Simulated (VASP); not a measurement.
# CrSi2F5 (P4/mmm) in VASP: single point with r2SCAN

Aim: the single point of CrSi2F5 with r2SCAN.

All numbers are computed with VASP 6.6.1; they aren't measurements. Logs are shortened: lines on timing, memory, paths and dates and some standing lists are left out, and cuts for length are marked.

## Step 1: The cell of the first run

Symmetry: P4/mmm, No. 123, tetragonal system. Conventional cell: a = 5.234 Å, b = 5.234 Å, c = 3.246 Å, α = 90.00°, β = 90.00°, γ = 90.00°. Within 3.3 Å of Si (site symmetry mmm) lie 10 F at 2.47 to 2.62 Å and 4 Cr at 3.08 Å and 2 Si at 3.25 Å. Cr (site symmetry 4/mmm) has 6 F at 1.62 Å within 2.2 Å. F (site symmetry 4/mmm) has 2 Cr at 1.62 Å within 2.2 Å. F (site symmetry m2m) has 1 Cr at 1.62 Å within 2.2 Å.

## Step 2: Single point, r2SCAN

The input, POSCAR:

```
CrSi2F5
1.0
    5.2344739800      0.0000000000      0.0000000000
    0.0000000000      5.2344739800      0.0000000000
    0.0000000000      0.0000000000      3.2459881100
Si Cr F
2 1 5
Direct
    0.0000000000      0.5000000000      0.5000000000
    0.5000000000      0.0000000000      0.5000000000
    0.0000000000      0.0000000000      0.0000000000
    0.0000000000      0.0000000000      0.5000000000
    0.2190000000      0.2190000000      0.0000000000
    0.7810000000      0.2190000000      0.0000000000
    0.7810000000      0.7810000000      0.0000000000
    0.2190000000      0.7810000000      0.0000000000
```

The input, INCAR.step1:

```
SYSTEM = CrSi2F5
PREC     = Accurate       ! precision mode
ENCUT    = 520            ! plane-wave cutoff, eV
ISMEAR   = -5             ! smearing method
SIGMA    = 0.1            ! smearing width, eV
LREAL    = .False.        ! projectors in reciprocal space
LASPH    = .True.         ! aspherical terms in the spheres
NELM     = 100            ! most SCF steps
LMAXMIX  = 4              ! l up to which the mixer works
NBANDS   = 38             ! bands
GGA      = PE             ! functional
ALGO     = Normal         ! electronic algorithm
EDIFF    = 1E-4           ! SCF threshold, eV
LWAVE    = .True.         ! write WAVECAR
LCHARG   = .False.        ! write CHGCAR
```

The input, INCAR.step2:

```
SYSTEM = CrSi2F5
PREC     = Accurate       ! precision mode
ENCUT    = 520            ! plane-wave cutoff, eV
EDIFF    = 1E-7           ! SCF threshold, eV
ISMEAR   = -1             ! smearing method
SIGMA    = 0.1            ! smearing width, eV
LREAL    = .False.        ! projectors in reciprocal space
LASPH    = .True.         ! aspherical terms in the spheres
NELM     = 100            ! most SCF steps
ALGO     = Normal         ! electronic algorithm
ISIF     = 2              ! what is computed and relaxed
LWAVE    = .False.        ! write WAVECAR
LCHARG   = .False.        ! write CHGCAR
LMAXMIX  = 4              ! l up to which the mixer works
METAGGA  = R2SCAN         ! meta-GGA
LMIXTAU  = .True.       
LORBIT   = 10             ! projections on sites
NBANDS   = 38             ! bands
ISTART   = 1
```

The input, KPOINTS:

```
Automatic mesh
0
Gamma
  7 7 10
  0 0 0
```

Potentials or basis: VASP PAW PBE potentials, release 64 (Si, Cr_pv, F).

Started as:

```sh
> cat potpaw_PBE.64/Si/POTCAR potpaw_PBE.64/Cr_pv/POTCAR potpaw_PBE.64/F/POTCAR > POTCAR
> cp INCAR.step1 INCAR
> mpirun -np 1 vasp_std > vasp.out
> cp INCAR.step2 INCAR
> mpirun -np 1 vasp_std > vasp.out
```

OUTCAR:

```text
SYSTEM = CrSi2F5
   PREC = Accurate
   ENCUT = 520
   EDIFF = 1E-7
   ISMEAR = -1
   LREAL = .False.
   LASPH = .True.
   NELM = 100
   ISIF = 2
   METAGGA = R2SCAN
   LORBIT = 10
   ISTART = 1

 ion  position               nearest neighbor table
   1  0.000  0.500  0.500-   5 2.47   6 2.47   7 2.47   8 2.47   5 2.47   6 2.47   7 2.47   8 2.47
                             3 3.08   3 3.08   3 3.08   3 3.08
   2  0.500  0.000  0.500-   5 2.47   6 2.47   7 2.47   8 2.47   5 2.47   6 2.47   7 2.47   8 2.47
                             3 3.08   3 3.08   3 3.08   3 3.08
   3  0.000  0.000  0.000-   5 1.62   6 1.62   7 1.62   8 1.62   4 1.62   4 1.62   1 3.08   1 3.08
                             2 3.08   2 3.08   1 3.08   1 3.08   2 3.08   2 3.08
   4  0.000  0.000  0.500-   3 1.62   3 1.62
   5  0.219  0.219  0.000-   3 1.62   2 2.47   1 2.47   1 2.47   2 2.47
   6  0.781  0.219  0.000-   3 1.62   2 2.47   1 2.47   1 2.47   2 2.47
   7  0.781  0.781  0.000-   3 1.62   2 2.47   1 2.47   1 2.47   2 2.47
   8  0.219  0.781  0.000-   3 1.62   2 2.47   1 2.47   1 2.47   2 2.47

  LATTYP: Found a simple tetragonal cell.
 ALAT       =     5.2344739800
 C/A-ratio  =     0.6201173456

  Lattice vectors:

 A1 = (   5.2344739800,   0.0000000000,   0.0000000000)
 A2 = (   0.0000000000,   5.2344739800,   0.0000000000)
 A3 = (   0.0000000000,   0.0000000000,   3.2459881100)

Analysis of symmetry for initial positions (statically):
=====================================================================
 Subroutine PRICEL returns:
 Original cell was already a primitive cell.

 Routine SETGRP: Setting up the symmetry group for a
 simple tetragonal supercell.

 Subroutine GETGRP returns: Found 16 space group operations
 (whereof 16 operations were pure point group operations)
 out of a pool of 16 trial point group operations.

The static configuration has the point symmetry D_4h.

Analysis of symmetry for dynamics (positions and initial velocities):
=====================================================================
 Subroutine PRICEL returns:
 Original cell was already a primitive cell.

 Routine SETGRP: Setting up the symmetry group for a
 simple tetragonal supercell.

 Subroutine GETGRP returns: Found 16 space group operations
 (whereof 16 operations were pure point group operations)
 out of a pool of 16 trial point group operations.

The dynamic configuration has the point symmetry D_4h.

 Subroutine INISYM returns: Found 16 space group operations
 (whereof 16 operations are pure point group operations),
 and found     1 'primitive' translations

----------------------------------------------------------------------------------------

                                     Primitive cell

  volume of cell :      88.9392

  direct lattice vectors                    reciprocal lattice vectors
     5.234473980  0.000000000  0.000000000     0.191041164  0.000000000  0.000000000
     0.000000000  5.234473980  0.000000000     0.000000000  0.191041164  0.000000000
     0.000000000  0.000000000  3.245988110     0.000000000  0.000000000  0.308072601

  length of vectors
     5.234473980  5.234473980  3.245988110     0.191041164  0.191041164  0.308072601

  position of ions in fractional coordinates (direct lattice)
     0.000000000  0.500000000  0.500000000
     0.500000000  0.000000000  0.500000000
     0.000000000  0.000000000  0.000000000
     0.000000000  0.000000000  0.500000000
     0.219000000  0.219000000  0.000000000
     0.781000000  0.219000000  0.000000000
     0.781000000  0.781000000  0.000000000
     0.219000000  0.781000000  0.000000000

  ion indices of the primitive-cell ions
   primitive index   ion index
                 1           1
                 2           2
                 3           3
                 4           4
                 5           5
                 6           6
                 7           7
                 8           8

----------------------------------------------------------------------------------------

 KPOINTS: Automatic mesh

Automatic generation of k-mesh.
 Grid dimensions read from file:
 generate k-points for:    7    7   10

 Generating k-lattice:

  Cartesian coordinates                     Fractional coordinates (reciprocal lattice)
     0.027291595  0.000000000  0.000000000     0.142857143  0.000000000  0.000000000
     0.000000000  0.027291595  0.000000000     0.000000000  0.142857143  0.000000000
     0.000000000  0.000000000  0.030807260     0.000000000  0.000000000  0.100000000

  Length of vectors
     0.027291595  0.027291595  0.030807260

  Shift w.r.t. Gamma in fractional coordinates (k-lattice)
     0.000000000  0.000000000  0.000000000

 Subroutine IBZKPT returns following result:
 ===========================================

 Found     60 irreducible k-points:

 Following reciprocal coordinates:
            Coordinates               Weight
  0.000000  0.000000  0.000000      1.000000
  0.142857  0.000000  0.000000      4.000000
  0.285714  0.000000  0.000000      4.000000
  0.428571  0.000000  0.000000      4.000000
  0.142857  0.142857  0.000000      4.000000
  0.285714  0.142857  0.000000      8.000000
[... 16 lines left out ...]
  0.285714  0.000000  0.200000      8.000000
  0.428571  0.000000  0.200000      8.000000
 [... further k-points ...]
   k-points           NKPTS =     60   k-points in BZ     NKDIM =     60   number of bands    NBANDS=     38
   number of dos      NEDOS =    301   number of ions     NIONS =      8
   total plane-waves  NPLWV =  38400
   dimension x,y,z NGX =    40 NGY =   40 NGZ =   24
   dimension x,y,z NGXF=    80 NGYF=   80 NGZF=   48
   ions per type =               2   1   5
   NGX,Y,Z   is equivalent  to a cutoff of  12.70, 12.70, 12.29 a.u.
   NGXF,Y,Z  is equivalent  to a cutoff of  25.41, 25.41, 24.58 a.u.
 SYSTEM =  CrSi2F5
   PREC   = accura    normal or accurate (medium, high low for compatibility)
   ISTART =      1    job   : 0-new  1-cont  2-samecut
   ICHARG =      0    charge: 1-file 2-atom 10-const
   ISPIN  =      1    spin polarized calculation?
   LNONCOLLINEAR =      F non collinear calculations
   LSORBIT =      F    spin-orbit coupling
   LASPH  =      T    aspherical Exc in radial PAW
   ENCUT  =  520.0 eV  38.22 Ry    6.18 a.u.   9.73  9.73  6.04*2*pi/ulx,y,z
   NELM   =    100;   NELMIN=  2; NELMDL=  0     # of ELM steps
   EDIFF  = 0.1E-06   stopping-criterion for ELM
   LREAL  =      F    real-space projection
   EDIFFG = 0.1E-05   stopping-criterion for IOM
   NSW    =      0    number of steps for IOM
   IBRION =     -1    ionic relax: 0-MD 1-quasi-New 2-CG
   NFREE  =      0    steps in history (QN), initial steepest desc. (CG)
   ISIF   =      2    stress and relaxation
   ISYM   =      2    0-nonsym 1-usesym 2-fastsym
   POTIM  = 0.5000    time-step for ionic-motion
   TEBEG  =    0.0;   TEEND  =   0.0 temperature during run
   PSTRESS=    0.0 pullay stress
   NELECT =      55.0000    total number of electrons
   NUPDOWN=      -1.0000    fix difference up-down
   EMIN   =  10.00;   EMAX   =-10.00  energy-range for DOS
   EFERMI =   0.00;   METHOD = LEGACY
   ISMEAR =    -1;   SIGMA  =   0.10  broadening in eV -4-tet -1-fermi 0-gaus
   EFERMI_NEDOS =   21; number of points for ismear=-14 and -15
   IALGO  =     38    algorithm
   IMIX   =      4    mixing-type and parameters
     AMIX     =   0.40;   BMIX     =  1.00
     AMIX_MAG =   1.60;   BMIX_MAG =  1.00
  volume/ion in A,a.u.               =      11.12        75.02
  Fermi-wavevector in a.u.,A,eV,Ry     =   1.394755  2.635706 26.467994  1.945343
  Thomas-Fermi vector in A             =   2.518274
   LORBIT       =     10    0 simple, 1 ext, 2 COOP (PROOUT), +10 PAW based schemes
   METAGGA = R2SCAN    functional components
   LHFCALC =     F    Hartree Fock is set to
   AEXX    =    0.0000 exact exchange contribution
   IVDW    =     0    specifies the selected vdW correction
   LEPSILON=     F    determine dielectric tensor
   LRPA    =     F    only Hartree local field effects (RPA)
 non-spin polarized calculation
  energy-cutoff  :      520.00
  volume of cell :       88.94
 maximum number of plane-waves:      2417
 NGX is ok and might be reduce to    40

 number of electron      54.9999985 magnetization

 Free energy of the ion-electron system (eV)
  ---------------------------------------------------
  ext. energy  EPLUGINS =         0.00000000
  ---------------------------------------------------
  free energy    TOTEN  =       -49.02913613 eV

  energy without entropy =      -48.85236543  energy(sigma->0) =      -48.94075078

 E-fermi :   7.2748     XC(G=0): -11.2158

 val. band max:        7.2674283828   @ k =   0.4286   0.1429   0.5000
 cond. band min:       7.2756577748   @ k =   0.0000   0.0000   0.4000
 fundamental gap:      0.0082293921
 Fermi energy:         7.2748126587

 k-point     1 :       0.0000    0.0000    0.0000
  band No.  band energies     occupation
      1     -39.4379      2.00000
      2     -39.4379      2.00000
      3     -39.1181      2.00000
      4     -24.0901      2.00000
      5     -21.9796      2.00000
      6     -21.4032      2.00000
[... 30 lines left out ...]
     37      11.6537      0.00000
     38      12.5016      0.00000

 k-point     2 :       0.1429    0.0000    0.0000
  band No.  band energies     occupation
      1     -39.4380      2.00000
      2     -39.4379      2.00000
      3     -39.1181      2.00000
      4     -24.0888      2.00000
      5     -21.9661      2.00000
      6     -21.4142      2.00000
[... 30 lines left out ...]
     37      11.8739      0.00000
     38      12.5135      0.00000

 k-point     3 :       0.2857    0.0000    0.0000
  band No.  band energies     occupation
      1     -39.4381      2.00000
      2     -39.4379      2.00000
      3     -39.1181      2.00000
      4     -24.0863      2.00000
      5     -21.9346      2.00000
      6     -21.4372      2.00000
[... 30 lines left out ...]
     37      12.5044      0.00000
[... 781 lines left out ...]
 k-point    23 :       0.2857    0.0000    0.2000
  band No.  band energies     occupation
      1     -39.4338      2.00000
      2     -39.4336      2.00000
      3     -39.2469      2.00000
      4     -23.5361      2.00000
      5     -21.9126      2.00000
      6     -21.4170      2.00000
[... 30 lines left out ...]
     37      12.4729      0.00000
     38      13.3436      0.00000

 k-point    24 :       0.4286    0.0000    0.2000
  band No.  band energies     occupation
      1     -39.4339      2.00000
      2     -39.4335      2.00000
      3     -39.2469      2.00000
      4     -23.5338      2.00000
      5     -21.8872      2.00000
      6     -21.4341      2.00000
[... 30 lines left out ...]
     37      12.4390      0.00000
     38      14.1039      0.00000

 [... further k-points ...]

------------------------ aborting loop because EDIFF is reached ----------------------------------------

  FORCE on cell =-STRESS in cart. coord.  units (eV):
  Direction    XX          YY          ZZ          XY          YZ          ZX
  --------------------------------------------------------------------------------------
  -------------------------------------------------------------------------------------
  Total       43.0863849     43.0863849     43.1788784      0.0000000      0.0000000      0.0000000
  in kB      776.1713778    776.1713778    777.8375855      0.0000000      0.0000000      0.0000000
  external PRESSURE =     776.7267804 kB  Pullay stress =       0.0000000 kB

 VOLUME and BASIS-vectors are now :
 -----------------------------------------------------------------------------
  energy-cutoff  :      520.00
  volume of cell :       88.94
      direct lattice vectors                 reciprocal lattice vectors
     5.234473980  0.000000000  0.000000000     0.191041164  0.000000000  0.000000000
     0.000000000  5.234473980  0.000000000     0.000000000  0.191041164  0.000000000
     0.000000000  0.000000000  3.245988110     0.000000000  0.000000000  0.308072601

 POSITION                                       TOTAL-FORCE (eV/Angst)
 -----------------------------------------------------------------------------------
      0.00000      2.61724      1.62299         0.000000     -0.000000      0.000000
      2.61724      0.00000      1.62299         0.000000     -0.000000      0.000000
      0.00000      0.00000      0.00000         0.000000     -0.000000      0.000000
      0.00000      0.00000      1.62299         0.000000     -0.000000      0.000000
      1.14635      1.14635      0.00000         6.837284      6.837284      0.000000
      4.08812      1.14635      0.00000        -6.837284      6.837284      0.000000
      4.08812      4.08812      0.00000        -6.837284     -6.837284     -0.000000
      1.14635      4.08812      0.00000         6.837284     -6.837284     -0.000000
 -----------------------------------------------------------------------------------
    total drift:                                0.000000     -0.000000      0.000000

  FREE ENERGIE OF THE ION-ELECTRON SYSTEM (eV)
  ---------------------------------------------------
  free  energy   TOTEN  =       -49.0291361341 eV

  energy  without entropy=      -48.8523654335  energy(sigma->0) =      -48.94075078

 total charge

# of ion       s       p       d       tot
------------------------------------------
    1        1.055   0.465   0.000   1.519
    2        1.055   0.465   0.000   1.519
    3        0.582   6.944   5.218  12.744
    4        1.773   4.542   0.000   6.315
    5        1.775   4.420   0.000   6.195
    6        1.775   4.420   0.000   6.195
    7        1.775   4.420   0.000   6.195
    8        1.775   4.420   0.000   6.195
--------------------------------------------------
tot         11.564  30.094   5.218  46.876
```

Run time: 15 min. Hardware: 1 thread of AMD EPYC 7R43 (Zen 3), shared host; peak memory 0.27 GiB.

What came out:

| Quantity | Value |
| --- | --- |
| Free energy | -49.0291 eV |
| Pressure | 77.7 GPa |
| Largest force | 9.669 eV/Å |
| Valence electrons inside the program's atomic spheres | Si 1.52; Cr 12.74; F 6.32, 6.20 |

Forces on the atoms (eV/Å):
```
Si   0.000  0.000  0.000
Si   0.000  0.000  0.000
Cr   0.000  0.000  0.000
F    0.000  0.000  0.000
F    6.837  6.837  0.000
F   -6.837  6.837  0.000
F   -6.837 -6.837  0.000
F    6.837 -6.837  0.000
```

Stress tensor (GPa, compression positive):
```
77.62  0.00  0.00
 0.00 77.62  0.00
 0.00  0.00 77.78
```

Caveat: the PAW data sets were made with another functional, which shifts forces and pressure a little; an odd number of electrons without spin polarisation forces a metal; a magnetic or distorted state may lie lower; the run has no spin polarisation; semilocal functionals often make such compounds metallic where correlation or magnetic order opens a gap, which also shifts bond lengths. With open d or f shells a metallic result of r2SCAN can be an artefact of self-interaction; +U or a hybrid may open a gap.
